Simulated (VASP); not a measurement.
# Ir (P6_3/mmc) in VASP: a series of runs, part 2 of 2

VASP 6.6.1. The steps go on from the part before.

## (6) Single point, LDA

This run uses another cell than the first one, of 14.71 Å³/atom.

Contents of INCAR:

```
SYSTEM = Ir
  PREC = Accurate
  ENCUT = 520
  EDIFF = 1E-7
  ISMEAR = 0
  SIGMA = 0.15
  LREAL = .FALSE.
  LASPH = .TRUE.
  NELM = 80
  ALGO = Fast
  ISIF = 2
  LWAVE = .FALSE.
  LCHARG = .TRUE.
  LELF = .TRUE.
  LVHAR = .TRUE.
  NBANDS = 16
```

Contents of KPOINTS:

```
Automatic mesh
0
G
  18 18 10
  0 0 0
```

Contents of POSCAR:

```
Ir
1.0
    2.6782000000      0.0000000000      0.0000000000
   -1.3391000000      2.3193892364      0.0000000000
    0.0000000000      0.0000000000      4.7371000000
Ir
2
Direct
    0.6666666667      0.3333333333      0.7500000000
    0.3333333333      0.6666666667      0.2500000000
```

Potentials or basis: VASP PAW LDA potentials, release 64 (Ir).

On the command line:

```bash
cat potpaw_LDA.64/Ir/POTCAR > POTCAR
mpirun -np 1 vasp_std > vasp.out
```

OUTCAR:

```text
SYSTEM = Ir
   PREC = Accurate
   ENCUT = 520
   EDIFF = 1E-7
   ISMEAR = 0
   LREAL = .FALSE.
   LASPH = .TRUE.
   NELM = 80
   ISIF = 2

 ion  position               nearest neighbor table
   1  0.667  0.333  0.750-   2 2.83   2 2.83   2 2.83   2 2.83   2 2.83   2 2.83
   2  0.333  0.667  0.250-   1 2.83   1 2.83   1 2.83   1 2.83   1 2.83   1 2.83

  LATTYP: Found a hexagonal cell.
 ALAT       =     2.6782000000
 C/A-ratio  =     1.7687626017

  Lattice vectors:

 A1 = (   2.6782000000,   0.0000000000,   0.0000000000)
 A2 = (  -1.3391000000,   2.3193892364,   0.0000000000)
 A3 = (   0.0000000000,   0.0000000000,   4.7371000000)

Analysis of symmetry for initial positions (statically):
=====================================================================
 Subroutine PRICEL returns:
 Original cell was already a primitive cell.

 Routine SETGRP: Setting up the symmetry group for a
 hexagonal supercell.

 Subroutine GETGRP returns: Found 24 space group operations
 (whereof 12 operations were pure point group operations)
 out of a pool of 24 trial point group operations.

The static configuration has the point symmetry D_3d.
 The point group associated with its full space group is D_6h.

Analysis of symmetry for dynamics (positions and initial velocities):
=====================================================================
 Subroutine PRICEL returns:
 Original cell was already a primitive cell.

 Routine SETGRP: Setting up the symmetry group for a
 hexagonal supercell.

 Subroutine GETGRP returns: Found 24 space group operations
 (whereof 12 operations were pure point group operations)
 out of a pool of 24 trial point group operations.

The dynamic configuration has the point symmetry D_3d.
 The point group associated with its full space group is D_6h.

 Subroutine INISYM returns: Found 24 space group operations
 (whereof 12 operations are pure point group operations),
 and found     1 'primitive' translations

----------------------------------------------------------------------------------------

                                     Primitive cell
[... 108 lines left out ...]
   IALGO  =     68    algorithm
   IMIX   =      4    mixing-type and parameters
     AMIX     =   0.40;   BMIX     =  1.00
     AMIX_MAG =   1.60;   BMIX_MAG =  1.00
  volume/ion in A,a.u.               =      14.71        99.29
  Fermi-wavevector in a.u.,A,eV,Ry     =   1.389705  2.626162 26.276657  1.931280
  Thomas-Fermi vector in A             =   2.513710
   LORBIT       =      0    0 simple, 1 ext, 2 COOP (PROOUT), +10 PAW based schemes
   GGA     = CA    functional components
   LHFCALC =     F    Hartree Fock is set to
   AEXX    =    0.0000 exact exchange contribution
   IVDW    =     0    specifies the selected vdW correction
   LEPSILON=     F    determine dielectric tensor
   LRPA    =     F    only Hartree local field effects (RPA)
 non-spin polarized calculation
 RMM-DIIS sequential band-by-band and
 Gauss-broadening in eV      SIGMA  =   0.15
  energy-cutoff  :      520.00
  volume of cell :       29.43
 maximum number of plane-waves:       825
 NGX is ok and might be reduce to    20

 number of electron      18.0000000 magnetization

 Free energy of the ion-electron system (eV)
  ---------------------------------------------------
  ext. energy  EPLUGINS =         0.00000000
  ---------------------------------------------------
  free energy    TOTEN  =       -20.27742682 eV

  energy without entropy =      -20.24968534  energy(sigma->0) =      -20.26355608

 E-fermi :   9.6253     XC(G=0): -13.9060

 val. band max:        9.6173478888   @ k =   0.3333   0.0556   0.2000
 cond. band min:       9.6275453056   @ k =   0.3889   0.2222   0.3000
 fundamental gap:      0.0101974167
 Fermi energy:         9.6253007477

 k-point     1 :       0.0000    0.0000    0.0000
  band No.  band energies     occupation
      1      -1.0585      2.00000
      2       1.6725      2.00000
      3       5.1982      2.00000
      4       6.1022      2.00000
      5       6.1022      2.00000
      6       6.5405      2.00000
[... 433 lines left out ...]
      3       3.3350      2.00000
      4       5.8933      2.00000
      5       6.1230      2.00000
      6       6.3591      2.00000
[... 8 lines left out ...]
     15      20.1640      0.00000
     16      22.9663      0.00000

 [... further k-points ...]
[... 5 lines left out ...]
  --------------------------------------------------------------------------------------
  -------------------------------------------------------------------------------------
  Total       -1.0169879     -1.0169879     -6.1692188      0.0000000     -0.0000000      0.0000000
  in kB      -55.3728854    -55.3728854   -335.9012056      0.0000000     -0.0000000      0.0000000
  external PRESSURE =    -148.8823255 kB  Pullay stress =       0.0000000 kB

 VOLUME and BASIS-vectors are now :
 -----------------------------------------------------------------------------
  energy-cutoff  :      520.00
  volume of cell :       29.43
      direct lattice vectors                 reciprocal lattice vectors
     2.678200000  0.000000000  0.000000000     0.373385109  0.215573993  0.000000000
    -1.339100000  2.319389236  0.000000000     0.000000000  0.431147987  0.000000000
     0.000000000  0.000000000  4.737100000     0.000000000  0.000000000  0.211099618

 POSITION                                       TOTAL-FORCE (eV/Angst)
 -----------------------------------------------------------------------------------
      1.33910      0.77313      3.55282         0.000000     -0.000000      0.000000
     -0.00000      1.54626      1.18427        -0.000000      0.000000      0.000000
 -----------------------------------------------------------------------------------
    total drift:                               -0.000000      0.000000     -0.000000

  FREE ENERGIE OF THE ION-ELECTRON SYSTEM (eV)
  ---------------------------------------------------
  free  energy   TOTEN  =       -20.2774268157 eV

  energy  without entropy=      -20.2496853434  energy(sigma->0) =      -20.26355608
```

OSZICAR:

```text
N       E                     dE             d eps       ncg     rms          rms(c)
DAV:   1     0.141289236045E+03    0.14129E+03   -0.83596E+03  7104   0.113E+03
DAV:   2    -0.176523501527E+02   -0.15894E+03   -0.14294E+03  7104   0.309E+02
DAV:   3    -0.214644378874E+02   -0.38121E+01   -0.37585E+01  9904   0.570E+01
[... 10 lines left out ...]
RMM:  14    -0.202774298707E+02    0.13637E-03   -0.27784E-04  8093   0.171E-01    0.633E-02
RMM:  15    -0.202774271110E+02    0.27597E-05   -0.64765E-05  8089   0.572E-02    0.268E-02
RMM:  16    -0.202774276654E+02   -0.55435E-06   -0.78771E-06  9301   0.242E-02    0.268E-02
RMM:  17    -0.202774274140E+02    0.25142E-06   -0.10640E-06  7328   0.819E-03    0.229E-02
RMM:  18    -0.202774268111E+02    0.60288E-06   -0.32082E-06  9010   0.190E-02    0.476E-03
RMM:  19    -0.202774268157E+02   -0.46598E-08   -0.22734E-07  5734   0.503E-03
   1 F= -.20277427E+02 E0= -.20263556E+02  d E =-.277415E-01
```

stdout:

```text
POSCAR found type information on POSCAR Ir
 POSCAR found :  1 types and       2 ions
 scaLAPACK will be used
 LDA part: xc-table for (Slater(with rela. corr.)+CA(PZ))
 , standard interpolation
 POSCAR, INCAR and KPOINTS ok, starting setup
 FFT: planning ... GRIDC
 FFT: planning ... GRID_SOFT
 FFT: planning ... GRID
 WAVECAR not read
 entering main loop
```

Wall time 65 s (1 thread of Intel Xeon 6975P-C (Granite Rapids), shared host); peak memory 0.2 GiB.

What came out:

* Free energy: -20.2774 eV
* Pressure: -14.9 GPa
* Band gap on the k mesh: zero (bands 9 and 10 overlap by 3.43 eV)

Levels at points of the mesh, in eV from the Fermi level:
| k point | band 7 | band 8 | band 9 | band 10 | band 11 | band 12 |
| --- | --- | --- | --- | --- | --- | --- |
| (0.00, 0.00, 0.00) | -3.08 | -1.43 | -1.43 | -1.32 | 0.45 | 0.45 |
| (0.50, 0.00, 0.00) | -2.78 | 0.68 | 1.33 | 1.57 | 3.09 | 4.63 |
| (0.00, 0.00, 0.50) | -3.50 | -3.50 | -0.24 | -0.24 | -0.24 | -0.24 |
| (0.50, 0.00, 0.50) | -0.72 | -0.72 | 1.46 | 1.46 | 2.04 | 2.04 |

Caveat: the stress differs along the axes, from -34 to -6 GPa; spin-orbit coupling is left out, which moves the levels of the heavy elements.

## (7) Summary

```tsv
cell	gap on the mesh (eV)	pressure (GPa)
a = 2.759, b = 2.759, c = 4.386 Å, angles 90.0, 90.0, 120.0°, 2 atoms	none	-11.9
a = 2.705, b = 2.705, c = 4.606 Å, angles 90.0, 90.0, 120.0°, 2 atoms	none	-14.4
a = 2.705, b = 2.705, c = 4.620 Å, angles 90.0, 90.0, 120.0°, 2 atoms	none	-15.3
a = 2.832, b = 2.831, c = 4.240 Å, angles 90.0, 90.0, 120.0°, 2 atoms	none	-14.9
a = 2.678, b = 2.678, c = 4.737 Å, angles 90.0, 90.0, 120.0°, 2 atoms	none	-14.9
```

Alike in all rows: task single point; level LDA; potentials or basis VASP PAW LDA potentials, release 64 (Ir); no spin polarisation; k mesh 18 × 18 × 10; cutoff (eV) 520; smearing gaussian 0.15 eV.

Caveats: spin-orbit coupling is left out, which moves the levels of the heavy elements; the stress differs along the axes, from -14 to -7 GPa (at least some runs); the stress differs along the axes, from -25 to -9 GPa (at least some runs); the stress differs along the axes, from -27 to -10 GPa (at least some runs); the stress differs along the axes, from -22 to -0 GPa (at least some runs); the stress differs along the axes, from -34 to -6 GPa (at least some runs).

Absolute energies hang on the potentials; compare differences alone.

The gap in the log of VASP goes by the Fermi energy; the results here count the filled bands.